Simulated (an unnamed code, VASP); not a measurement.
SrCdSiS4 in VASP and in the unnamed code

```
CELL_PARAMETERS angstrom
10.28210 0.00000 0.00000
0.00000 5.07755 3.18495
0.00000 -5.07755 3.18495
ATOMIC_POSITIONS crystal
Sr 0.00000 0.00181 0.00181
Sr 0.50000 0.00181 0.00181
Cd 0.75000 0.27402 0.60882
Cd 0.25000 0.60882 0.27402
Si 0.75000 0.70659 0.27122
Si 0.25000 0.27122 0.70659
S 0.41805 0.46429 0.91322
S 0.58195 0.91322 0.46429
S 0.08195 0.46429 0.91322
S 0.91805 0.91322 0.46429
S 0.75000 0.71301 0.91368
S 0.25000 0.91368 0.71301
S 0.75000 0.32555 0.19280
S 0.25000 0.19280 0.32555
```

Alike in both runs: functional PBE; k mesh 3 × 5 × 5; occupations fermi-dirac, width 0.02 eV; no spin polarisation.

The unnamed code relaxed the structure, and its values are those at the end. VASP's run is a single point on that final structure, the one shown.

|  | VASP | unnamed code |
| --- | --- | --- |
| version | VASP 6.6.1 | unnamed code |
| potentials or method | VASP PAW PBE potentials, release 64 (Sr_sv, Cd, Si, S) | plane-wave PAW, scalar-relativistic |
| plane-wave cutoff (eV) | 520 | 420 |
| valence electrons in the cell | 100 | 116 |

The unnamed code gave:

- gap on the k mesh at the Fermi level (eV): 2.89
- pressure (GPa): 1.5
- rms of the force components (eV/Å): 0.003

Q: What did VASP give for the same quantities?

A: gap on the k mesh at the Fermi level (eV): 2.90; pressure (GPa): 1.6; rms of the force components (eV/Å): 0.020.

The functional is the same, so the differences come from potentials, cutoffs and numerics. VASP's potentials hold 100 valence electrons a cell and the unnamed code's 116, so a difference there can come from the potentials and not from the codes. The unnamed code's warnings: stress scf threshold loose.

Time and hardware:

|  | VASP | unnamed code |
| --- | --- | --- |
| wall time | not given | 146 s |
| run on | 1 core | 1 thread |
| processor | Intel Xeon Platinum 8175M (Skylake/Cascade Lake) | Arm Neoverse V2 |
| launch command | `mpirun -np 1 vasp_std > vasp.out` | `dft run input.yaml --threads 1 --pin off --max-ram 3072MiB --backend cpu --events-out ev --progress --plain --runs-dir out` |

Each time is that of a single run on a host shared with other jobs, which can slow it. The unnamed code's time covers its whole relaxation, of 4 steps. The unnamed code was a development build.
